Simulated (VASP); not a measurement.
# InAs in VASP: further runs

The runs below take InAs through single point, with PBE+D3(BJ).

Program: VASP 6.6.1. These are calculated values, not measurements. Logs are shortened: lines on timing, memory, paths and dates and some standing lists are left out, and cuts for length are marked.

### Step 1. The cell of the first run

The cell holds a slab with vacuum, 4 atoms: a = 4.335 Å, b = 4.335 Å, c = 18.839 Å, α = 90.00°, β = 90.00°, γ = 120.00°.

### Step 2. Single point, PBE+D3(BJ) (layers slid over each other)

File INCAR:

```
SYSTEM = InAs
  PREC = Accurate
  ENCUT = 400
  EDIFF = 1E-6
  ISMEAR = 0
  SIGMA = 0.05
  LREAL = .False.
  LASPH = .True.
  NELM = 120
  ALGO = Normal
  ISIF = 2
  LWAVE = .False.
  LCHARG = .False.
  LDIPOL = .True.
  IDIPOL = 3
  DIPOL = 0.5 0.5 0.387
  GGA = PE
  IVDW = 12
  NBANDS = 26
  GGA_COMPAT = .False.
  NELMDL = -8
```

File KPOINTS:

```
Automatic mesh
0
Gamma
  6 6 1
  0 0 0
```

File POSCAR:

```
InAs
1.0
    4.3353547912      0.0000000000      0.0000000000
   -2.1676773956      3.7545273836      0.0000000000
    0.0000000000      0.0000000000     18.8390652132
In As
2 2
Direct
    0.3333333333      0.6666666667      0.2744049425
    0.7777777778      0.2222222222      0.5350087756
    0.6666666667      0.3333333333      0.2388653550
    0.4444444444      0.5555555556      0.4994691881
```

Potentials or basis: VASP PAW PBE potentials, release 64 (In_d, As).

On the command line:

```sh
$ cat potpaw_PBE.64/In_d/POTCAR potpaw_PBE.64/As/POTCAR > POTCAR
$ mpirun -np 1 vasp_std > vasp.out
```

OUTCAR:

```text
SYSTEM = InAs
   PREC = Accurate
   ENCUT = 400
   EDIFF = 1E-6
   ISMEAR = 0
   LREAL = .False.
   LASPH = .True.
   NELM = 120
   ISIF = 2
   GGA = PE
   IVDW = 12
   NELMDL = -8
 IVDW          = 12

 ion  position               nearest neighbor table
   1  0.333  0.667  0.274-   3 2.59   3 2.59   3 2.59
   2  0.778  0.222  0.535-   4 2.59   4 2.59   4 2.59
   3  0.667  0.333  0.239-   1 2.59   1 2.59   1 2.59
   4  0.444  0.556  0.499-   2 2.59   2 2.59   2 2.59

  LATTYP: Found a hexagonal cell.
 ALAT       =     4.3353547912
 C/A-ratio  =     4.3454494777

  Lattice vectors:

 A1 = (   4.3353547912,   0.0000000000,   0.0000000000)
 A2 = (  -2.1676773956,   3.7545273836,   0.0000000000)
 A3 = (   0.0000000000,   0.0000000000,  18.8390652132)

Analysis of symmetry for initial positions (statically):
=====================================================================
 Subroutine PRICEL returns:
 Original cell was already a primitive cell.

 Routine SETGRP: Setting up the symmetry group for a
 hexagonal supercell.

 Subroutine GETGRP returns: Found  2 space group operations
 (whereof  2 operations were pure point group operations)
 out of a pool of 24 trial point group operations.

The static configuration has the point symmetry C_1h.

Analysis of symmetry for dynamics (positions and initial velocities):
=====================================================================
 Subroutine PRICEL returns:
 Original cell was already a primitive cell.

 Routine SETGRP: Setting up the symmetry group for a
 hexagonal supercell.

 Subroutine GETGRP returns: Found  2 space group operations
 (whereof  2 operations were pure point group operations)
 out of a pool of 24 trial point group operations.

The dynamic configuration has the point symmetry C_1h.

 Subroutine INISYM returns: Found  2 space group operations
 (whereof  2 operations are pure point group operations),
 and found     1 'primitive' translations

----------------------------------------------------------------------------------------

                                     Primitive cell

  volume of cell :     306.6474

  direct lattice vectors                    reciprocal lattice vectors
     4.335354791  0.000000000  0.000000000     0.230661629  0.133172554  0.000000000
    -2.167677396  3.754527384  0.000000000     0.000000000  0.266345108  0.000000000
     0.000000000  0.000000000 18.839065213     0.000000000  0.000000000  0.053081190

  length of vectors
     4.335354791  4.335354791 18.839065213     0.266345108  0.266345108  0.053081190

  position of ions in fractional coordinates (direct lattice)
     0.333333333  0.666666667  0.274404942
     0.777777778  0.222222222  0.535008776
     0.666666667  0.333333333  0.238865355
     0.444444444  0.555555556  0.499469188

  ion indices of the primitive-cell ions
   primitive index   ion index
                 1           1
                 2           2
                 3           3
                 4           4

----------------------------------------------------------------------------------------

 KPOINTS: Automatic mesh

Automatic generation of k-mesh.
 Grid dimensions read from file:
 generate k-points for:    6    6    1

 Generating k-lattice:

  Cartesian coordinates                     Fractional coordinates (reciprocal lattice)
     0.038443605  0.022195426  0.000000000     0.166666667 -0.000000000  0.000000000
     0.000000000  0.044390851  0.000000000     0.000000000  0.166666667  0.000000000
     0.000000000  0.000000000  0.053081190     0.000000000  0.000000000  1.000000000

  Length of vectors
     0.044390851  0.044390851  0.053081190

  Shift w.r.t. Gamma in fractional coordinates (k-lattice)
     0.000000000  0.000000000  0.000000000

 Subroutine IBZKPT returns following result:
 ===========================================

 Found     13 irreducible k-points:

 Following reciprocal coordinates:
            Coordinates               Weight
  0.000000  0.000000  0.000000      1.000000
  0.166667  0.000000  0.000000      4.000000
 -0.166667  0.166667  0.000000      2.000000
  0.333333  0.000000  0.000000      4.000000
 -0.333333  0.333333  0.000000      2.000000
  0.500000  0.000000  0.000000      2.000000
  0.500000  0.500000  0.000000      1.000000
  0.166667  0.166667  0.000000      2.000000
 -0.166667  0.333333  0.000000      4.000000
  0.333333  0.166667  0.000000      4.000000
 -0.166667  0.500000  0.000000      4.000000
  0.500000  0.333333  0.000000      4.000000
  0.333333  0.333333  0.000000      2.000000
   k-points           NKPTS =     13   k-points in BZ     NKDIM =     13   number of bands    NBANDS=     26
   number of dos      NEDOS =    301   number of ions     NIONS =      4
   total plane-waves  NPLWV =  98784
   dimension x,y,z NGX =    28 NGY =   28 NGZ =  126
   dimension x,y,z NGXF=    56 NGYF=   56 NGZF=  252
   ions per type =               2   2
   NGX,Y,Z   is equivalent  to a cutoff of  10.74, 10.74, 11.12 a.u.
   NGXF,Y,Z  is equivalent  to a cutoff of  21.47, 21.47, 22.24 a.u.
 SYSTEM =  InAs
   PREC   = accura    normal or accurate (medium, high low for compatibility)
   ISTART =      0    job   : 0-new  1-cont  2-samecut
   ICHARG =      2    charge: 1-file 2-atom 10-const
   ISPIN  =      1    spin polarized calculation?
   LNONCOLLINEAR =      F non collinear calculations
   LSORBIT =      F    spin-orbit coupling
   LASPH  =      T    aspherical Exc in radial PAW
   ENCUT  =  400.0 eV  29.40 Ry    5.42 a.u.   7.07  7.07 30.72*2*pi/ulx,y,z
   NELM   =    120;   NELMIN=  2; NELMDL= -8     # of ELM steps
   EDIFF  = 0.1E-05   stopping-criterion for ELM
   LREAL  =      F    real-space projection
   EDIFFG = 0.1E-04   stopping-criterion for IOM
   NSW    =      0    number of steps for IOM
   IBRION =     -1    ionic relax: 0-MD 1-quasi-New 2-CG
   NFREE  =      0    steps in history (QN), initial steepest desc. (CG)
   ISIF   =      2    stress and relaxation
   ISYM   =      2    0-nonsym 1-usesym 2-fastsym
   POTIM  = 0.5000    time-step for ionic-motion
   TEBEG  =    0.0;   TEEND  =   0.0 temperature during run
   PSTRESS=    0.0 pullay stress
   NELECT =      36.0000    total number of electrons
   NUPDOWN=      -1.0000    fix difference up-down
   EMIN   =  10.00;   EMAX   =-10.00  energy-range for DOS
   EFERMI =   0.00;   METHOD = LEGACY
   ISMEAR =     0;   SIGMA  =   0.05  broadening in eV -4-tet -1-fermi 0-gaus
   EFERMI_NEDOS =   21; number of points for ismear=-14 and -15
   IALGO  =     38    algorithm
   IMIX   =      4    mixing-type and parameters
     AMIX     =   0.40;   BMIX     =  1.00
     AMIX_MAG =   1.60;   BMIX_MAG =  1.00
  volume/ion in A,a.u.               =      76.66       517.34
  Fermi-wavevector in a.u.,A,eV,Ry     =   0.801609  1.514821  8.742790  0.642577
  Thomas-Fermi vector in A             =   1.909129
   LORBIT       =      0    0 simple, 1 ext, 2 COOP (PROOUT), +10 PAW based schemes
   GGA     = PE    functional components
   LHFCALC =     F    Hartree Fock is set to
   AEXX    =    0.0000 exact exchange contribution
   IVDW    =    12    specifies the selected vdW correction
   LEPSILON=     F    determine dielectric tensor
   LRPA    =     F    only Hartree local field effects (RPA)
 non-spin polarized calculation
 Gauss-broadening in eV      SIGMA  =   0.05
  energy-cutoff  :      400.00
  volume of cell :      306.65
 maximum number of plane-waves:      5613
   NGX = 15   NGY = 15   NGZ = 61

 number of electron      36.0000000 magnetization

 dipolmoment           0.000000      0.000000     -0.161859 electrons x Angstroem

 Free energy of the ion-electron system (eV)
  ---------------------------------------------------
  ext. energy  EPLUGINS =         0.00000000
  ---------------------------------------------------
  free energy    TOTEN  =       -13.84702981 eV

  energy without entropy =      -13.84558257  energy(sigma->0) =      -13.84630619

 E-fermi :  -1.2981     XC(G=0):  -4.2260

 val. band max:       -1.3408869334   @ k =   0.0000   0.0000   0.0000
 cond. band min:      -1.2731482304   @ k =   0.0000   0.0000   0.0000
 fundamental gap:      0.0677387029
 Fermi energy:        -1.2981098095

 k-point     1 :       0.0000    0.0000    0.0000
  band No.  band energies     occupation
      1     -16.2411      2.00000
      2     -16.1273      2.00000
      3     -16.1270      2.00000
      4     -16.0420      2.00000
      5     -16.0408      2.00000
      6     -15.4263      2.00000
[... 18 lines left out ...]
     25       2.9659      0.00000
     26       3.6470      0.00000

 k-point     2 :       0.1667    0.0000    0.0000
  band No.  band energies     occupation
      1     -16.2370      2.00000
      2     -16.1364      2.00000
      3     -16.1225      2.00000
      4     -16.0453      2.00000
      5     -16.0329      2.00000
      6     -15.4228      2.00000
[... 18 lines left out ...]
     25       3.4725      0.00000
     26       3.6166      0.00000

 k-point     3 :      -0.1667    0.1667    0.0000
  band No.  band energies     occupation
      1     -16.2368      2.00000
      2     -16.1364      2.00000
      3     -16.1226      2.00000
      4     -16.0462      2.00000
      5     -16.0321      2.00000
      6     -15.4230      2.00000
[... 253 lines left out ...]
 k-point    12 :       0.5000    0.3333    0.0000
  band No.  band energies     occupation
      1     -16.2396      2.00000
      2     -16.1441      2.00000
      3     -16.1180      2.00000
      4     -16.0543      2.00000
      5     -16.0057      2.00000
      6     -15.4286      2.00000
[... 18 lines left out ...]
     25       4.5757      0.00000
     26       4.7800      0.00000

 k-point    13 :       0.3333    0.3333    0.0000
  band No.  band energies     occupation
      1     -16.2356      2.00000
      2     -16.1442      2.00000
      3     -16.1205      2.00000
      4     -16.0520      2.00000
      5     -16.0081      2.00000
      6     -15.4241      2.00000
[... 18 lines left out ...]
     25       4.4124      0.00000
     26       4.8199      0.00000

------------------------ aborting loop because EDIFF is reached ----------------------------------------

 vacuum level on the upper side and lower side of the slab       (xc-potential included)        -0.881         0.795

 Edisp (eV)   -0.67871

 E8    (eV) :    -0.3213

  FORCE on cell =-STRESS in cart. coord.  units (eV):
  Direction    XX          YY          ZZ          XY          YZ          ZX
  --------------------------------------------------------------------------------------
  -------------------------------------------------------------------------------------
  Total       0.04039     0.01739    -0.70143    -0.01992     0.04764    -0.08252
  in kB       0.21102     0.09085    -3.66487    -0.10407     0.24893    -0.43116
  external pressure =       -1.12 kB  Pullay stress =        0.00 kB

 VOLUME and BASIS-vectors are now :
 -----------------------------------------------------------------------------
  energy-cutoff  :      400.00
  volume of cell :      306.65
      direct lattice vectors                 reciprocal lattice vectors
     4.335354791  0.000000000  0.000000000     0.230661629  0.133172554  0.000000000
    -2.167677396  3.754527384  0.000000000     0.000000000  0.266345108  0.000000000
     0.000000000  0.000000000 18.839065213     0.000000000  0.000000000  0.053081190

 POSITION                                       TOTAL-FORCE (eV/Angst)
 -----------------------------------------------------------------------------------
     -0.00000      2.50302      5.16953         0.009821     -0.005670      0.166738
      2.89024      0.83434     10.07907         0.003342     -0.001930     -0.062693
      2.16768      1.25151      4.50000         0.008936     -0.005159     -0.020118
      0.72256      2.08585      9.40953        -0.022098      0.012758     -0.083926
 -----------------------------------------------------------------------------------
    total drift:                               -0.000016      0.000009      0.000092

  FREE ENERGIE OF THE ION-ELECTRON SYSTEM (eV)
  ---------------------------------------------------
  free  energy   TOTEN  =       -14.5257359829 eV

  energy  without entropy=      -14.5242887438  energy(sigma->0) =      -14.52501236

 vacuum level on the upper side and lower side of the slab         2.320         4.129
```

Run time: 2.8 min. Hardware: 1 thread of Intel Xeon (Emerald Rapids), shared host; peak memory 0.33 GiB.

Results:

```
Free energy                : -14.5257 eV
Largest force              : 0.167 eV/Å
Band gap on the k mesh     : 0.07 eV
Dispersion energy per atom : -0.170 eV
```

Forces on the atoms (eV/Å):
```
In   0.010 -0.006  0.167
In   0.003 -0.002 -0.063
As   0.009 -0.005 -0.020
As  -0.022  0.013 -0.084
```

Caveat: the cell differs from its parent crystal (layers slid over each other); semilocal functionals underestimate gaps, and a narrow one can read as zero; spin-orbit coupling is left out, which moves the levels of the heavy elements.

### Step 3. Single point, PBE+D3(BJ) (layers slid over each other)

File INCAR:

```
SYSTEM = InAs
PREC = Accurate
ENCUT = 400
EDIFF = 1E-6
ISMEAR = 0
SIGMA = 0.05
LREAL = .FALSE.
LASPH = .TRUE.
NELM = 120
ALGO = Normal
ISIF = 2
LWAVE = .FALSE.
LCHARG = .FALSE.
LDIPOL = .TRUE.
IDIPOL = 3
DIPOL = 0.5 0.5 0.398
GGA = PE
IVDW = 12
NBANDS = 26
GGA_COMPAT = .FALSE.
NELMDL = -8
```

File KPOINTS:

```
regular mesh
0
G
  6 6 1
  0 0 0
```

File POSCAR:

```
InAs
1.0
    4.3353547912      0.0000000000      0.0000000000
   -2.1676773956      3.7545273836      0.0000000000
    0.0000000000      0.0000000000     18.8390652132
In As
2 2
Direct
    0.3333333333      0.6666666667      0.2744049425
    0.7777777778      0.2222222222      0.5562412516
    0.6666666667      0.3333333333      0.2388653550
    0.4444444444      0.5555555556      0.5207016641
```

Potentials or basis: VASP PAW PBE potentials, release 64 (In_d, As).

On the command line:

```sh
$ cat potpaw_PBE.64/In_d/POTCAR potpaw_PBE.64/As/POTCAR > POTCAR
$ mpirun -np 1 vasp_std > vasp.out
```

OUTCAR:

```text
SYSTEM = InAs
   PREC = Accurate
   ENCUT = 400
   EDIFF = 1E-6
   ISMEAR = 0
   LREAL = .FALSE.
   LASPH = .TRUE.
   NELM = 120
   ISIF = 2
   GGA = PE
   IVDW = 12
   NELMDL = -8
 IVDW          = 12

 ion  position               nearest neighbor table
   1  0.333  0.667  0.274-   3 2.59   3 2.59   3 2.59
   2  0.778  0.222  0.556-   4 2.59   4 2.59   4 2.59
   3  0.667  0.333  0.239-   1 2.59   1 2.59   1 2.59
   4  0.444  0.556  0.521-   2 2.59   2 2.59   2 2.59

[... 571 lines left out ...]
  Direction    XX          YY          ZZ          XY          YZ          ZX
  --------------------------------------------------------------------------------------
  -------------------------------------------------------------------------------------
  Total       0.01355     0.00485    -0.56106    -0.00754     0.02497    -0.04324
  in kB       0.07079     0.02532    -2.93143    -0.03938     0.13044    -0.22592
  external pressure =       -0.95 kB  Pullay stress =        0.00 kB

 VOLUME and BASIS-vectors are now :
 -----------------------------------------------------------------------------
  energy-cutoff  :      400.00
  volume of cell :      306.65
      direct lattice vectors                 reciprocal lattice vectors
     4.335354791  0.000000000  0.000000000     0.230661629  0.133172554  0.000000000
    -2.167677396  3.754527384  0.000000000     0.000000000  0.266345108  0.000000000
     0.000000000  0.000000000 18.839065213     0.000000000  0.000000000  0.053081190

 POSITION                                       TOTAL-FORCE (eV/Angst)
 -----------------------------------------------------------------------------------
     -0.00000      2.50302      5.16953         0.005109     -0.002950      0.119703
      2.89024      0.83434     10.47907         0.001481     -0.000855     -0.045402
      2.16768      1.25151      4.50000         0.003985     -0.002301     -0.013819
      0.72256      2.08585      9.80953        -0.010576      0.006106     -0.060482
 -----------------------------------------------------------------------------------
    total drift:                               -0.000020      0.000012     -0.001940

  FREE ENERGIE OF THE ION-ELECTRON SYSTEM (eV)
  ---------------------------------------------------
  free  energy   TOTEN  =       -14.4752955073 eV

  energy  without entropy=      -14.4740896680  energy(sigma->0) =      -14.47469259

 vacuum level on the upper side and lower side of the slab         2.270         4.029
```

OSZICAR:

```text
N       E                     dE             d eps       ncg     rms          rms(c)
DAV:   1     0.250782666784E+03    0.25078E+03   -0.13074E+04   708   0.949E+02
DAV:   2     0.981285213482E+01   -0.24097E+03   -0.23623E+03   782   0.267E+02
DAV:   3    -0.137820179600E+02   -0.23595E+02   -0.23469E+02   826   0.111E+02
[... 17 lines left out ...]
DAV:  21    -0.138301438805E+02   -0.39141E-04   -0.11446E-06   642   0.482E-03    0.202E-03
DAV:  22    -0.138301892196E+02   -0.45339E-04   -0.23417E-06   602   0.500E-03    0.890E-04
DAV:  23    -0.138301948203E+02   -0.56007E-05   -0.18598E-07   596   0.225E-03    0.545E-04
DAV:  24    -0.138301990761E+02   -0.42558E-05   -0.33677E-07   574   0.180E-03    0.297E-04
DAV:  25    -0.138301997974E+02   -0.72128E-06   -0.62760E-08   536   0.155E-03
   1 F= -.14475296E+02 E0= -.14474693E+02  d E =-.120584E-02
```

stdout:

```text
POSCAR found type information on POSCAR InAs
 POSCAR found :  2 types and       4 ions
 scaLAPACK will be used
 LDA part: xc-table for (Slater+PW92), standard interpolation
 POSCAR, INCAR and KPOINTS ok, starting setup
 FFT: planning ... GRIDC
 FFT: planning ... GRID_SOFT
 FFT: planning ... GRID
 WAVECAR not read
 entering main loop
```

Wall time 2.7 min (1 thread of Intel Xeon 8481C, shared host); peak memory 0.34 GiB.

Results:

```yaml
Free_energy: -14.4753 eV
Largest_force: 0.120 eV/Å
Band_gap_on_the_k_mesh: 0.08 eV
Dispersion_energy_per_atom: -0.161 eV
```

Forces on the atoms (eV/Å):
```
In   0.005 -0.003  0.120
In   0.001 -0.001 -0.045
As   0.004 -0.002 -0.014
As  -0.011  0.006 -0.060
```

Caveat: the cell differs from its parent crystal (layers slid over each other); semilocal functionals underestimate gaps, and a narrow one can read as zero; spin-orbit coupling is left out, which moves the levels of the heavy elements.

(Continued in part 2 of 2.)
